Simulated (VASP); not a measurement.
Here is a VASP 6.6.1 calculation.

INCAR

```
PREC = Accurate
ENCUT = 400
EDIFF = 1E-6
ISMEAR = -1
SIGMA = 0.01
LREAL = Auto
LASPH = T
NELM = 120
ALGO = Normal
ISIF = 2
LWAVE = F
LCHARG = F
GGA = PE
NBANDS = 263
GGA_COMPAT = F
```

Contents of KPOINTS:

```
regular mesh
0
Gamma
  1 1 1
```

POSCAR

```
Mo18S35
1.0
    9.3669868000      0.0000000800      0.0000000000
   -4.6834934700      8.1120484800      0.0000000000
    0.0000000000      0.0000000000     12.0827026900
Mo S
18 35
Direct
    0.2243792343      0.1153537690      0.2495666038
    0.1114235992      0.2224053102      0.7511863276
    0.2279033958      0.4472419263      0.2523983371
    0.1114264824      0.5555494400      0.7511890702
    0.2243914635      0.7755953283      0.2495606033
    0.1111289724      0.8888292601      0.7513802004
    0.5558341136      0.1111978462      0.2474657414
    0.4444083898      0.2224084167      0.7511869873
    0.5527646370      0.4472257819      0.2524163283
    0.4444627638      0.5554967951      0.7502885250
    0.5527556150      0.7720856268      0.2524054412
    0.4444076950      0.8885361268      0.7511874302
    0.8887853015      0.1111880709      0.2474670737
    0.7777925379      0.2221542483      0.7514941268
    0.8887905598      0.4441499704      0.2474639276
    0.7775501568      0.5555449592      0.7511873219
    0.8846250398      0.7755933879      0.2495705406
    0.7775564922      0.8885335281      0.7511853291
    0.2221934529      0.1109632883      0.6219110412
    0.1102887056      0.2241657340      0.3789554360
    0.2223328368      0.1112393604      0.8803291201
    0.1171772033      0.2277948608      0.1200787618
    0.2218621038      0.4441933357      0.6216180322
    0.1102942053      0.5526928408      0.3789622311
    0.2238003880      0.4451597923      0.8805729848
    0.1171838955      0.5559514720      0.1200702413
    0.2221997799      0.7777656277      0.6219153207
    0.1111347193      0.8888452129      0.3772551737
    0.2223297703      0.7776290818      0.8803271874
    0.1111275109      0.8888453442      0.1221356220
    0.5556049461      0.1110676686      0.6221508728
    0.4472912854      0.2241572031      0.3789690119
    0.5550965869      0.1108167844      0.8803078636
    0.4440352090      0.2277960565      0.1200876212
    0.5557650110      0.4441982778      0.6216162904
    0.5547902646      0.4451640289      0.8805749964
    0.4444662329      0.5555108649      0.3816048345
    0.5557635683      0.7781008663      0.6216186138
    0.4473023078      0.8897008346      0.3789556043
    0.5547938299      0.7761615017      0.8805676579
    0.4440330380      0.8827998117      0.1200771577
    0.8888837366      0.1110632539      0.6221500155
    0.7778027464      0.2221758773      0.3763807634
    0.8891428821      0.1108119480      0.8803052216
    0.7778040674      0.2221757397      0.1173217956
    0.8888920193      0.4443420402      0.6221530419
    0.7758299638      0.5526816105      0.3789692247
    0.8891393437      0.4448484232      0.8803032380
    0.7721890929      0.5559529813      0.1200844852
    0.8889947256      0.7777607497      0.6219137739
    0.7758227757      0.8896944138      0.3789642549
    0.8887245670      0.7776244627      0.8803267163
    0.7721878904      0.8827949149      0.1200746365
```

Potentials or basis: VASP PAW PBE potentials, release 64 (Mo_sv, S).

The run is started by

```bash
$ cat potpaw_PBE.64/Mo_sv/POTCAR potpaw_PBE.64/S/POTCAR > POTCAR
$ mpirun -np 1 vasp_gam > vasp.out
```

Q: Estimate the pressure.

A: 6.2 GPa.

Q: Predict the largest force.

A: 0.014 eV/Å.

Forces in eV/Å, atoms in the order of the input:
```
Mo   0.002  0.000 -0.005
Mo   0.000 -0.001  0.000
Mo  -0.001 -0.003  0.008
Mo   0.000 -0.001  0.000
Mo  -0.001  0.000 -0.004
Mo   0.000  0.001  0.001
Mo   0.001  0.001  0.001
Mo   0.000 -0.001  0.000
Mo   0.001 -0.001  0.007
Mo   0.000  0.000  0.006
Mo   0.001  0.002  0.007
Mo   0.000  0.001  0.001
Mo  -0.002  0.002  0.001
Mo   0.000  0.000  0.000
Mo   0.000 -0.002  0.002
Mo   0.001  0.000  0.000
Mo   0.001  0.000 -0.006
Mo   0.000  0.000  0.001
S    0.000  0.000  0.012
S    0.001  0.003 -0.011
S    0.000 -0.001 -0.014
S    0.003 -0.002  0.010
S    0.000  0.000  0.011
S    0.003 -0.001 -0.013
S    0.000  0.000 -0.011
S    0.000  0.004  0.010
S    0.000  0.000  0.012
S    0.000  0.000 -0.008
S    0.000  0.000 -0.013
S    0.000  0.001  0.013
S    0.000  0.000  0.012
S   -0.001  0.002 -0.013
S    0.000  0.000 -0.013
S   -0.003 -0.002  0.010
S    0.000  0.000  0.012
S    0.000  0.000 -0.011
S    0.000  0.000 -0.012
S    0.000 -0.001  0.011
S    0.002 -0.003 -0.011
S    0.000  0.000 -0.011
S   -0.003 -0.001  0.010
S    0.001  0.000  0.012
S    0.000  0.000 -0.011
S    0.000  0.000 -0.013
S    0.000  0.000  0.013
S   -0.001  0.000  0.012
S   -0.003  0.000 -0.012
S    0.000  0.001 -0.012
S    0.000  0.003  0.010
S    0.000  0.000  0.012
S   -0.002 -0.003 -0.012
S    0.000  0.000 -0.014
S    0.003 -0.002  0.011
```

Caveat: the k points lie up to 0.77 Å⁻¹ apart.

Cost: the PBE single point behind this (53 atoms in its input) needed 15 min on one MPI rank of Intel Xeon 8259CL. The host was shared with other jobs.
